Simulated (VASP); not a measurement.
A run of VASP 6.6.1 is set up as follows.

The input INCAR:

```
PREC = Accurate ; ENCUT = 500
EDIFF = 1E-6 ; ISMEAR = 0
SIGMA = 0.15 ; LREAL = F
LASPH = T ; NELM = 120
ALGO = Normal ; ISIF = 2
LWAVE = F ; LCHARG = T
GGA = PE ; LELF = T
LVHAR = T ; NBANDS = 20
GGA_COMPAT = F
```

KPOINTS

```
regular mesh
0
Gamma
  4 4 3
```

Contents of POSCAR:

```
KNaHCl
1.0
    4.3675440972      0.0000000000      0.0000000000
   -2.1837720486      3.7824041404      0.0000000000
    0.0000000000      0.0000000000      7.4919666509
K Na H Cl
1 1 1 1
Direct
    0.6666666667      0.3333333333      0.6605336391
    0.3333333333      0.6666666667      0.1121734790
    0.6666666667      0.3333333333      1.0137913711
    0.3333333333      0.6666666667      0.4635015408
```

Potentials or basis: VASP PAW PBE potentials, release 64 (K_sv, Na_pv, H, Cl).

Run with:

```bash
$ cat potpaw_PBE.64/K_sv/POTCAR potpaw_PBE.64/Na_pv/POTCAR potpaw_PBE.64/H/POTCAR potpaw_PBE.64/Cl/POTCAR > POTCAR
$ mpirun -np 1 vasp_std > vasp.out
```

(1) Predict the pressure.

(2) Predict the band gap on the k mesh.

(3) Predict the largest force.

## Answers

(1) 0.2 GPa.

(2) 3.66 eV (least direct gap 3.67 eV).

(3) 0.034 eV/Å.

Caveat: an odd mesh through Γ misses points on the zone boundary, where band edges can lie.

Timing: the PBE single point behind this (4 atoms in its input) needed 42 s of wall time on one MPI rank of Intel Xeon 8259CL. The host was shared with other jobs, which can slow a run.
